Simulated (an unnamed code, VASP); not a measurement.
**One calculation of CsBr2, two programs**

Contents of INCAR:

```
SYSTEM = CsBr2
  PREC = Accurate
  ENCUT = 600
  EDIFF = 1E-7
  ISMEAR = 0
  SIGMA = 0.1
  LREAL = .False.
  LASPH = .True.
  NELM = 80
  ALGO = Normal
  ISIF = 3
  LWAVE = .False.
  LCHARG = .False.
  GGA = PE
  IBRION = 2
  NSW = 90
  EDIFFG = -0.04
```

The input KPOINTS:

```
Automatic mesh
0
Gamma
  6 6 6
  0 0 0
```

The input POSCAR:

```
CsBr2
1.0
    2.1798769990      1.2585525722      6.5837861775
   -2.1798769990      1.2585525722      6.5837861775
    0.0000000000     -2.5171051443      6.5837861775
Cs Br
1 2
Direct
    0.0000000000      0.0000000000      0.0000000000
    0.7500000000      0.7500000000      0.7500000000
    0.2500000000      0.2500000000      0.2500000000
```

Input for the unnamed code:

```yaml
crystal:
  lattice:
    - [2.179876999, 1.2585525722, 6.5837861775]
    - [-2.179876999, 1.2585525722, 6.5837861775]
    - [0.0, -2.5171051443, 6.5837861775]
  atoms:
    - { symbol: Cs, position: [0.0, 0.0, 0.0] }
    - { symbol: Br, position: [0.75, 0.75, 0.75] }
    - { symbol: Br, position: [0.25, 0.25, 0.25] }
basis:
  ecutwfc: 420
kpoints:
  mp_grid: { grid: [6, 6, 6] }
hamiltonian:
  xc: pbe
scf:
  occupations: { method: gaussian, width: 0.1 }
  lower_state_search: "off"
output:
  forces: true
  stress: true
  eigenvalues: true
relax:
  adjacent_minimum: "off"
  f_tol: 0.04
  max_steps: 70
  cell: { stress_tol: 0.4 }
```

Alike in both runs: task relaxation of cell and atoms; functional PBE; k mesh 6 × 6 × 6; occupations gaussian, width 0.1 eV; no spin polarisation.

```csv
,VASP,unnamed code
version,VASP 6.6.1,unnamed code
potentials or method,"VASP PAW PBE potentials, release 64 (Cs_sv, Br)","scalar-relativistic, plane waves, PAW"
plane-wave cutoff (eV),600,420
valence electrons in the cell,23,23
```

The unnamed code gave:

```
gap on the k mesh at the Fermi level, each at its own relaxed structure (eV)  : none
relaxed volume (Å³/atom)                                                      : 50.38
relaxed length of the cell vector where the two differ most in proportion (Å) : 6.497
```

Q: Which values does VASP return?

A: gap on the k mesh at the Fermi level, each at its own relaxed structure (eV): none; relaxed volume (Å³/atom): 51.23; relaxed length of the cell vector where the two differ most in proportion (Å): 6.111.

A gap of «none» marks a metal or a gap that the smearing closes. One of these differences is far larger than is usual between the two programs; its cause wasn't traced.

Spin-orbit coupling is off throughout. Noted on VASP's run: the volume moved by over 15 %.

Cost of the runs:

- unnamed code: 68 s of wall time on 1 thread of an Arm Neoverse V2, started by `dft run input.yaml --threads 1 --pin off --max-ram 2560MiB --backend cpu --events-out ev --progress --plain --runs-dir out`.

Each run was timed once on a host shared with other jobs, which can slow it. The unnamed code's time covers its whole relaxation, of 15 steps. The unnamed code was a development build. These times show the scale of the cost.
